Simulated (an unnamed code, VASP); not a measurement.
# BeCd2Se3: VASP beside the unnamed code

```
Be Cd Se
1.0
     4.33440    0.00000    0.00000
     0.00000    4.33440    0.00000
     0.00000    0.00000    7.39046
Be Cd Se
1 2 3
Cartesian
  0.0000 0.0000 5.3740
  2.1672 2.1672 6.8775
  2.1672 2.1672 4.0100
  0.0000 0.0000 1.6327
  2.1672 0.0000 5.6299
  0.0000 2.1672 5.6299
```

Alike in both runs: task relaxation of cell and atoms; functional PBE; k mesh 4 × 4 × 4; occupations gaussian, width 0.1 eV; no spin polarisation.

|  | VASP | unnamed code |
| --- | --- | --- |
| version | VASP 6.6.1 | unnamed code |
| potentials or method | VASP PAW PBE potentials, release 64 (Be, Cd, Se) | scalar-relativistic, plane waves, PAW |
| plane-wave cutoff (eV) | 600 | 420 |
| valence electrons in the cell | 44 | 90 |

VASP gave:

```
gap on the k mesh at the Fermi level, each at its own relaxed structure (eV)  : none
relaxed volume (Å³/atom)                                                      : 22.47
relaxed length of the cell vector where the two differ most in proportion (Å) : 6.698
```

**Question.** What did the unnamed code give for the same quantities?

**Answer.** gap on the k mesh at the Fermi level, each at its own relaxed structure (eV): none; relaxed volume (Å³/atom): 22.32; relaxed length of the cell vector where the two differ most in proportion (Å): 6.665.

A gap of «none» marks a metal or a gap that the smearing closes. VASP's potentials hold 44 valence electrons a cell and the unnamed code's 90, so a difference there can come from the potentials and not from the codes.

The k mesh is coarse, so the values compare programs but aren't converged.

Time and hardware:

- unnamed code: 72 s of wall time on 1 thread of an Intel Xeon 6975P-C (Granite Rapids), started by `dft run input.yaml --threads 1 --pin off --max-ram 2560MiB --backend cpu --events-out ev --progress --plain --runs-dir out`.

Each time is that of a single run on a shared host, so it is rough. The unnamed code's time covers its whole relaxation, of 11 steps. The unnamed code was a development build.
